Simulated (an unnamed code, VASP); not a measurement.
**Two plane-wave programs on Cd4Se3S**

The input INCAR:

```
PREC = Accurate ; ENCUT = 520
EDIFF = 1E-7 ; ISMEAR = 0
SIGMA = 0.02 ; LREAL = False
LASPH = True ; NELM = 60
ALGO = Normal ; ISIF = 2
LWAVE = False ; LCHARG = False
GGA = PE ; NBANDS = 46
```

KPOINTS

```
regular mesh
0
Gamma
  8 8 8
```

Contents of POSCAR:

```
Cd4Se3S
1.0
   -3.0642917534      3.0642917534      6.1252556630
    3.0642917534     -3.0642917534      6.1252556630
    3.0642917534      3.0642917534     -6.1252556630
Cd Se S
4 3 1
Direct
    0.1206126902      0.1206126902      0.4852213081
    0.8793873098      0.3646086179      0.0000000000
    0.6353913821      0.6353913821      0.5147786919
    0.3646086179      0.8793873098      0.0000000000
    0.5000000000      0.5000000000      0.0000000000
    0.2500000000      0.7500000000      0.5000000000
    0.7500000000      0.2500000000      0.5000000000
    0.0000000000      0.0000000000      0.0000000000
```

Input for the unnamed code:

```yaml
crystal:
  lattice:
    - [-3.0642917534, 3.0642917534, 6.125255663]
    - [3.0642917534, -3.0642917534, 6.125255663]
    - [3.0642917534, 3.0642917534, -6.125255663]
  atoms:
    - { symbol: Cd, position: [0.1206126902, 0.1206126902, 0.4852213081] }
    - { symbol: Cd, position: [0.8793873098, 0.3646086179, 0.0] }
    - { symbol: Cd, position: [0.6353913821, 0.6353913821, 0.5147786919] }
    - { symbol: Cd, position: [0.3646086179, 0.8793873098, 0.0] }
    - { symbol: Se, position: [0.5, 0.5, 0.0] }
    - { symbol: Se, position: [0.25, 0.75, 0.5] }
    - { symbol: Se, position: [0.75, 0.25, 0.5] }
    - { symbol: S, position: [0.0, 0.0, 0.0] }
basis:
  ecutwfc: 420
kpoints:
  mp_grid: { grid: [8, 8, 8] }
hamiltonian:
  xc: pbe
scf:
  occupations: { method: gaussian, width: 0.02 }
output:
  forces: false
  stress: false
  eigenvalues: true
  eigenstates:
    kpoints:
      - [0.0, 0.0, 0.0]
      - [-0.009753944, 0.009753944, 0.009753944]
      - [0.009753944, -0.009753944, -0.009753944]
      - [0.009753944, -0.009753944, 0.009753944]
      - [-0.009753944, 0.009753944, -0.009753944]
      - [0.019497294, 0.019497294, -0.019497294]
      - [-0.019497294, -0.019497294, 0.019497294]
      - [0.0, 0.0, 0.013794159]
      - [0.0, 0.0, -0.013794159]
      - [0.006889589, 0.020683749, -0.006889589]
      - [-0.006889589, -0.020683749, 0.006889589]
      - [0.020683749, 0.006889589, -0.006889589]
      - [-0.020683749, -0.006889589, 0.006889589]
      - [0.011256768, 0.011256768, 6.116e-06]
      - [-0.011256768, -0.011256768, -6.116e-06]
      - [0.0, 0.0, 0.0]
      - [-0.009753944, 0.009753944, 0.009753944]
      - [0.009753944, -0.009753944, -0.009753944]
      - [0.009753944, -0.009753944, 0.009753944]
      - [-0.009753944, 0.009753944, -0.009753944]
      - [0.019497294, 0.019497294, -0.019497294]
      - [-0.019497294, -0.019497294, 0.019497294]
      - [0.0, 0.0, 0.013794159]
      - [0.0, 0.0, -0.013794159]
      - [0.006889589, 0.020683749, -0.006889589]
      - [-0.006889589, -0.020683749, 0.006889589]
      - [0.020683749, 0.006889589, -0.006889589]
      - [-0.020683749, -0.006889589, 0.006889589]
      - [0.011256768, 0.011256768, 6.116e-06]
      - [-0.011256768, -0.011256768, -6.116e-06]
    e_range: [-2.112254, 2.112254]
checkpoint:
  read: start.run
  write: ck
  compress: false
  write_wavefunctions: false
  write_every: 100000
```

Alike in both runs: task single point; functional PBE; k mesh 8 × 8 × 8; occupations gaussian, width 0.02 eV; no spin polarisation.

|  | VASP | unnamed code |
| --- | --- | --- |
| version | VASP 6.6.1 | unnamed code |
| potentials or method | VASP PAW PBE potentials, release 64 (Cd, Se, S) | scalar-relativistic, plane waves, PAW |
| plane-wave cutoff (eV) | 520 | 420 |
| valence electrons in the cell | 72 | 134 |

```tsv
	VASP	unnamed code	unnamed code less VASP
gap on the k mesh at the Fermi level (eV)	0.61	0.61	+0.001
least direct gap on the mesh (eV)	0.61	0.61	+0.001
```

VASP's potentials hold 72 valence electrons a cell and the unnamed code's 134, so a difference there can come from the potentials and not from the codes.

Time and hardware:

|  | unnamed code | VASP |
| --- | --- | --- |
| wall time | 153 s | not given |
| run on | 1 thread | 1 core |
| processor | AMD EPYC 7R43 (Zen 3) | Intel Xeon 8259CL |
| launch command | `dft run input.yaml --threads 1 --pin off --max-ram 2560MiB --backend cpu --events-out ev --progress --plain --runs-dir out` | `mpirun -np 1 vasp_std > vasp.out` |

Each time is that of a single run on a shared host, so it is rough. A run may also have computed things that aren't shown. The unnamed code was a development build.
